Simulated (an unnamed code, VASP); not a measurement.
**Ta3Cu in VASP and in the unnamed code**

The input POSCAR:

```
Ta3Cu
1.0
   -2.0458602655      2.0458602655      4.2907040909
    2.0458602655     -2.0458602655      4.2907040909
    2.0458602655      2.0458602655     -4.2907040909
Ta Cu
3 1
Direct
    0.5000000000      0.5000000000      0.0000000000
    0.2500000000      0.7500000000      0.5000000000
    0.7500000000      0.2500000000      0.5000000000
    0.0000000000      0.0000000000      0.0000000000
```

The input INCAR.step1:

```
ALGO = Normal
EDIFF = 1E-4
ENCUT = 520
GGA = PE
ISMEAR = -1
LASPH = True
LCHARG = False
LREAL = False
LWAVE = True
NBANDS = 30
NELM = 100
PREC = Accurate
SIGMA = 0.05
```

INCAR.step2

```
ALGO = Normal
EDIFF = 1E-6
ENCUT = 520
ISIF = 2
ISMEAR = -1
ISTART = 1
LASPH = True
LCHARG = True
LELF = True
LMIXTAU = True
LREAL = False
LVHAR = True
LWAVE = False
METAGGA = R2SCAN
NBANDS = 30
NELM = 100
PREC = Accurate
SIGMA = 0.05
```

KPOINTS

```
k-points
0
Gamma
  9 9 9
```

Contents of input.yaml:

```yaml
crystal:
  lattice:
    - [-2.0458602655, 2.0458602655, 4.2907040909]
    - [2.0458602655, -2.0458602655, 4.2907040909]
    - [2.0458602655, 2.0458602655, -4.2907040909]
  atoms:
    - { symbol: Ta, position: [0.5, 0.5, 0.0] }
    - { symbol: Ta, position: [0.25, 0.75, 0.5] }
    - { symbol: Ta, position: [0.75, 0.25, 0.5] }
    - { symbol: Cu, position: [0.0, 0.0, 0.0] }
hamiltonian:
  xc: r2scan
  pseudopotentials: { kind: paw }
kpoints:
  mp_grid: { grid: [9, 9, 9] }
scf:
  occupations: { method: fermi_dirac, width: 0.05 }
output:
  forces: true
  stress: true
  eigenvalues: true
```

Alike in both runs: task single point; functional r2SCAN; k mesh 9 × 9 × 9; occupations fermi-dirac, width 0.05 eV; no spin polarisation.

|  | VASP | unnamed code |
| --- | --- | --- |
| version | VASP 6.6.1 | unnamed code |
| potentials or method | VASP PAW PBE potentials, release 64 (Ta_pv, Cu) | unnamed-code PAW |
| plane-wave cutoff (eV) | 520 | 500 |
| valence electrons in the cell | 44 | 58 |

|  | VASP | unnamed code | unnamed code less VASP |
| --- | --- | --- | --- |
| gap on the k mesh at the Fermi level (eV) | none | none | - |
| pressure (GPa) | -11.7 | -12.2 | -0.48 |
| traceless stress, the component that is largest in VASP (GPa) | 0.47 | 0.55 | +0.079 |

VASP's potentials were made for PBE, not for r2SCAN. A gap of «none» marks a metal or a gap that the smearing closes. VASP's potentials hold 44 valence electrons a cell and the unnamed code's 58, so a difference there can come from the potentials and not from the codes.

Neither program's run includes spin-orbit coupling.

Run times:

- unnamed code: 24 s of wall time on 2 threads of an Intel Xeon at 2.5 GHz (Skylake/Cascade Lake), started by `dft run input.yaml --threads 2 --pin off --max-ram 5632MiB --backend cpu --events-out ev --progress --plain --runs-dir out`.

Each time is that of a single run on a shared host, so it is rough. A time includes anything else that the run computed. The unnamed code was a development build. These times show the scale of the cost.
